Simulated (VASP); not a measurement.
# Fe (Im-3m) in VASP: further runs

Runs on Fe. Level: PBE. Tasks: single point.

Everything below comes from runs of VASP 6.6.1. Logs are shortened: lines on timing, memory, paths and dates and some standing lists are left out, and cuts for length are marked.

## (1) The cell of the first run

Symmetry: Im-3m, No. 229, cubic system. Conventional cell: a = 2.831 Å, b = 2.831 Å, c = 2.831 Å, α = 90.00°, β = 90.00°, γ = 90.00°. Fe (site symmetry m-3m) has 14 Fe at 2.45 to 2.83 Å within 3.2 Å.

## (2) Single point, PBE

INCAR reads:

```
SYSTEM = Fe
ALGO = Fast ; EDIFF = 1E-6
ENCUT = 520 ; GGA = PE
ISIF = 2 ; ISMEAR = 0
LASPH = .True. ; LCHARG = .False.
LREAL = .False. ; LWAVE = .False.
NBANDS = 10 ; NELM = 80
PREC = Accurate ; SIGMA = 0.05
```

KPOINTS reads:

```
k-points
0
Gamma
  22 22 22
  0 0 0
```

POSCAR reads:

```
Fe
1.0
   -1.4155932657      1.4155932657      1.4155932657
    1.4155932657     -1.4155932657      1.4155932657
    1.4155932657      1.4155932657     -1.4155932657
Fe
1
Direct
    0.0000000000      0.0000000000      0.0000000000
```

Potentials or basis: VASP PAW PBE potentials, release 64 (Fe).

Command:

```
$ cat potpaw_PBE.64/Fe/POTCAR > POTCAR
$ mpirun -np 1 vasp_std > vasp.out
```

OUTCAR:

```text
SYSTEM = Fe
   EDIFF = 1E-6
   ENCUT = 520
   GGA = PE
   ISIF = 2
   ISMEAR = 0
   LASPH = .True.
   LREAL = .False.
   NELM = 80
   PREC = Accurate

 ion  position               nearest neighbor table
   1  0.000  0.000  0.000-

  LATTYP: Found a body centered cubic cell.
 ALAT       =     2.8311865314

  Lattice vectors:

 A1 = (  -1.4155932657,   1.4155932657,   1.4155932657)
 A2 = (   1.4155932657,  -1.4155932657,   1.4155932657)
 A3 = (   1.4155932657,   1.4155932657,  -1.4155932657)

Analysis of symmetry for initial positions (statically):
=====================================================================
 Subroutine PRICEL returns:
 Original cell was already a primitive cell.

 Routine SETGRP: Setting up the symmetry group for a
 body centered cubic supercell.

 Subroutine GETGRP returns: Found 48 space group operations
 (whereof 48 operations were pure point group operations)
 out of a pool of 48 trial point group operations.

The static configuration has the point symmetry O_h .

Analysis of symmetry for dynamics (positions and initial velocities):
=====================================================================
 Subroutine PRICEL returns:
 Original cell was already a primitive cell.

 Routine SETGRP: Setting up the symmetry group for a
 body centered cubic supercell.

 Subroutine GETGRP returns: Found 48 space group operations
 (whereof 48 operations were pure point group operations)
 out of a pool of 48 trial point group operations.

The dynamic configuration has the point symmetry O_h .

 Subroutine INISYM returns: Found 48 space group operations
 (whereof 48 operations are pure point group operations),
 and found     1 'primitive' translations

----------------------------------------------------------------------------------------

                                     Primitive cell

  volume of cell :      11.3469

  direct lattice vectors                    reciprocal lattice vectors
    -1.415593266  1.415593266  1.415593266     0.000000000  0.353208801  0.353208801
     1.415593266 -1.415593266  1.415593266     0.353208801  0.000000000  0.353208801
     1.415593266  1.415593266 -1.415593266     0.353208801  0.353208801  0.000000000

  length of vectors
     2.451879459  2.451879459  2.451879459     0.499512677  0.499512677  0.499512677

  position of ions in fractional coordinates (direct lattice)
     0.000000000  0.000000000  0.000000000

  ion indices of the primitive-cell ions
   primitive index   ion index
                 1           1

----------------------------------------------------------------------------------------

 KPOINTS: k-points

Automatic generation of k-mesh.
 Grid dimensions read from file:
 generate k-points for:   22   22   22

 Generating k-lattice:

  Cartesian coordinates                     Fractional coordinates (reciprocal lattice)
     0.000000000  0.016054945  0.016054945     0.045454545  0.000000000  0.000000000
     0.016054945  0.000000000  0.016054945     0.000000000  0.045454545  0.000000000
     0.016054945  0.016054945  0.000000000     0.000000000  0.000000000  0.045454545

  Length of vectors
     0.022705122  0.022705122  0.022705122

  Shift w.r.t. Gamma in fractional coordinates (k-lattice)
     0.000000000  0.000000000  0.000000000

 Subroutine IBZKPT returns following result:
 ===========================================

 Found    328 irreducible k-points:

 Following reciprocal coordinates:
            Coordinates               Weight
  0.000000  0.000000  0.000000      1.000000
  0.045455  0.000000  0.000000     12.000000
  0.090909  0.000000  0.000000     12.000000
  0.136364  0.000000  0.000000     12.000000
  0.181818  0.000000  0.000000     12.000000
  0.227273  0.000000  0.000000     12.000000
[... 16 lines left out ...]
  0.090909  0.090909  0.000000     24.000000
  0.136364  0.090909  0.000000     48.000000
 [... further k-points ...]
   k-points           NKPTS =    328   k-points in BZ     NKDIM =    328   number of bands    NBANDS=     10
   number of dos      NEDOS =    301   number of ions     NIONS =      1
   total plane-waves  NPLWV =   5832
   dimension x,y,z NGX =    18 NGY =   18 NGZ =   18
   dimension x,y,z NGXF=    36 NGYF=   36 NGZF=   36
   ions per type =               1
   NGX,Y,Z   is equivalent  to a cutoff of  12.20, 12.20, 12.20 a.u.
   NGXF,Y,Z  is equivalent  to a cutoff of  24.41, 24.41, 24.41 a.u.
 SYSTEM =  Fe
   PREC   = accura    normal or accurate (medium, high low for compatibility)
   ISTART =      0    job   : 0-new  1-cont  2-samecut
   ICHARG =      2    charge: 1-file 2-atom 10-const
   ISPIN  =      1    spin polarized calculation?
   LNONCOLLINEAR =      F non collinear calculations
   LSORBIT =      F    spin-orbit coupling
   LASPH  =      T    aspherical Exc in radial PAW
   ENCUT  =  520.0 eV  38.22 Ry    6.18 a.u.   4.56  4.56  4.56*2*pi/ulx,y,z
   NELM   =     80;   NELMIN=  2; NELMDL= -5     # of ELM steps
   EDIFF  = 0.1E-05   stopping-criterion for ELM
   LREAL  =      F    real-space projection
   EDIFFG = 0.1E-04   stopping-criterion for IOM
   NSW    =      0    number of steps for IOM
   IBRION =     -1    ionic relax: 0-MD 1-quasi-New 2-CG
   NFREE  =      0    steps in history (QN), initial steepest desc. (CG)
   ISIF   =      2    stress and relaxation
   ISYM   =      2    0-nonsym 1-usesym 2-fastsym
   POTIM  = 0.5000    time-step for ionic-motion
   TEBEG  =    0.0;   TEEND  =   0.0 temperature during run
   PSTRESS=    0.0 pullay stress
   NELECT =       8.0000    total number of electrons
   NUPDOWN=      -1.0000    fix difference up-down
   EMIN   =  10.00;   EMAX   =-10.00  energy-range for DOS
   EFERMI =   0.00;   METHOD = LEGACY
   ISMEAR =     0;   SIGMA  =   0.05  broadening in eV -4-tet -1-fermi 0-gaus
   EFERMI_NEDOS =   21; number of points for ismear=-14 and -15
   IALGO  =     68    algorithm
   IMIX   =      4    mixing-type and parameters
     AMIX     =   0.40;   BMIX     =  1.00
     AMIX_MAG =   1.60;   BMIX_MAG =  1.00
  volume/ion in A,a.u.               =      11.35        76.57
  Fermi-wavevector in a.u.,A,eV,Ry     =   1.457068  2.753458 28.885791  2.123046
  Thomas-Fermi vector in A             =   2.573912
   LORBIT       =      0    0 simple, 1 ext, 2 COOP (PROOUT), +10 PAW based schemes
   GGA     = PE    functional components
   LHFCALC =     F    Hartree Fock is set to
   AEXX    =    0.0000 exact exchange contribution
   IVDW    =     0    specifies the selected vdW correction
   LEPSILON=     F    determine dielectric tensor
   LRPA    =     F    only Hartree local field effects (RPA)
 non-spin polarized calculation
 RMM-DIIS sequential band-by-band and
 Gauss-broadening in eV      SIGMA  =   0.05
  energy-cutoff  :      520.00
  volume of cell :       11.35
 maximum number of plane-waves:       321
   NGX =  9   NGY =  9   NGZ =  9

 number of electron       8.0000009 magnetization

 Free energy of the ion-electron system (eV)
  ---------------------------------------------------
  ext. energy  EPLUGINS =         0.00000000
  ---------------------------------------------------
  free energy    TOTEN  =        -7.71287452 eV

  energy without entropy =       -7.70830337  energy(sigma->0) =       -7.71058894

 E-fermi :   5.8883     XC(G=0): -13.1693

 val. band max:        5.8858821214   @ k =   0.1364   0.0455  -0.0000
 cond. band min:       5.8900283738   @ k =   0.1818   0.0455   0.0455
 fundamental gap:      0.0041462524
 Fermi energy:         5.8882764943

 k-point     1 :       0.0000    0.0000    0.0000
  band No.  band energies     occupation
      1      -2.5411      2.00000
      2       4.2823      2.00000
      3       4.2823      2.00000
      4       4.2823      2.00000
      5       5.8434      1.79563
      6       5.8434      1.79561
      7      30.7586      0.00000
      8      30.7586      0.00000
      9      30.7586      0.00000
     10      36.0058      0.00000

 k-point     2 :       0.0455    0.0000    0.0000
  band No.  band energies     occupation
      1      -2.4550      2.00000
      2       4.2570      2.00000
      3       4.2798      2.00000
      4       4.3300      2.00000
      5       5.8166      1.95747
      6       5.8454      1.77502
      7      30.2001      0.00000
      8      30.6469      0.00000
      9      30.7082      0.00000
     10      35.6346      0.00000

 k-point     3 :       0.0909    0.0000    0.0000
  band No.  band energies     occupation
      1      -2.1999      2.00000
      2       4.1836      2.00000
      3       4.2676      2.00000
      4       4.4708      2.00000
      5       5.7468      1.99994
      6       5.8517      1.69923
      7      28.8257      0.00000
      8      30.2538      0.00000
      9      30.5735      0.00000
     10      35.1735      0.00000

 k-point     4 :       0.1364    0.0000    0.0000
  band No.  band energies     occupation
      1      -1.7862      2.00000
      2       4.0695      2.00000
      3       4.2345      2.00000
      4       4.6978      2.00000
      5       5.6637      2.00000
      6       5.8632      1.52110
      7      27.0267      0.00000
      8      29.5337      0.00000
      9      30.3917      0.00000
     10      33.9210      0.00000
[... 222 lines left out ...]
 k-point    22 :       0.4545    0.0455    0.0000
  band No.  band energies     occupation
      1       1.4846      2.00000
      2       3.1398      2.00000
      3       5.6928      2.00000
      4       5.8215      1.94098
      5       6.3735      0.00000
      6       7.3972      0.00000
      7      13.8373      0.00000
      8      23.9138      0.00000
      9      25.9554      0.00000
     10      29.9388      0.00000

 k-point    23 :       0.0909    0.0909    0.0000
  band No.  band energies     occupation
      1      -1.5435      2.00000
      2       4.0585      2.00000
      3       4.1289      2.00000
      4       4.8626      2.00000
      5       5.5999      2.00000
      6       5.8944      0.86287
      7      26.6905      0.00000
      8      27.8735      0.00000
      9      31.1143      0.00000
     10      32.2886      0.00000

 k-point    24 :       0.1364    0.0909    0.0000
  band No.  band energies     occupation
      1      -1.0012      2.00000
      2       3.9292      2.00000
      3       4.0393      2.00000
      4       5.1805      2.00000
      5       5.5337      2.00000
      6       5.9317      0.21951
      7      25.0151      0.00000
      8      26.6964      0.00000
      9      30.7859      0.00000
     10      31.2517      0.00000

 [... further k-points ...]

------------------------ aborting loop because EDIFF is reached ----------------------------------------

  FORCE on cell =-STRESS in cart. coord.  units (eV):
  Direction    XX          YY          ZZ          XY          YZ          ZX
  --------------------------------------------------------------------------------------
  -------------------------------------------------------------------------------------
  Total       -1.2736224     -1.2736224     -1.2736224      0.0000000      0.0000000     -0.0000000
  in kB     -179.8356556   -179.8356556   -179.8356556      0.0000000      0.0000000     -0.0000000
  external PRESSURE =    -179.8356556 kB  Pullay stress =       0.0000000 kB

 VOLUME and BASIS-vectors are now :
 -----------------------------------------------------------------------------
  energy-cutoff  :      520.00
  volume of cell :       11.35
      direct lattice vectors                 reciprocal lattice vectors
    -1.415593266  1.415593266  1.415593266     0.000000000  0.353208801  0.353208801
     1.415593266 -1.415593266  1.415593266     0.353208801  0.000000000  0.353208801
     1.415593266  1.415593266 -1.415593266     0.353208801  0.353208801  0.000000000

 POSITION                                       TOTAL-FORCE (eV/Angst)
 -----------------------------------------------------------------------------------
      0.00000      0.00000      0.00000         0.000000     -0.000000      0.000000
 -----------------------------------------------------------------------------------
    total drift:                                0.000000     -0.000000      0.000000

  FREE ENERGIE OF THE ION-ELECTRON SYSTEM (eV)
  ---------------------------------------------------
  free  energy   TOTEN  =        -7.7128745160 eV

  energy  without entropy=       -7.7083033660  energy(sigma->0) =       -7.71058894
```

It took 20 s on 1 thread of Intel Xeon Platinum 8559C (Emerald Rapids), shared host; peak memory 0.14 GiB.

Results:

| Quantity | Value |
| --- | --- |
| Free energy | -7.7129 eV |
| Pressure | -18.0 GPa |
| Band gap on the k mesh | zero (bands 4 and 5 overlap by 1.87 eV) |

Caveat: the cell stands under tension; the run has no spin polarisation. Spin polarisation is off, so any magnetic state and its effect on volume and gap are missing.

(Part 1 of 2 ends here.)
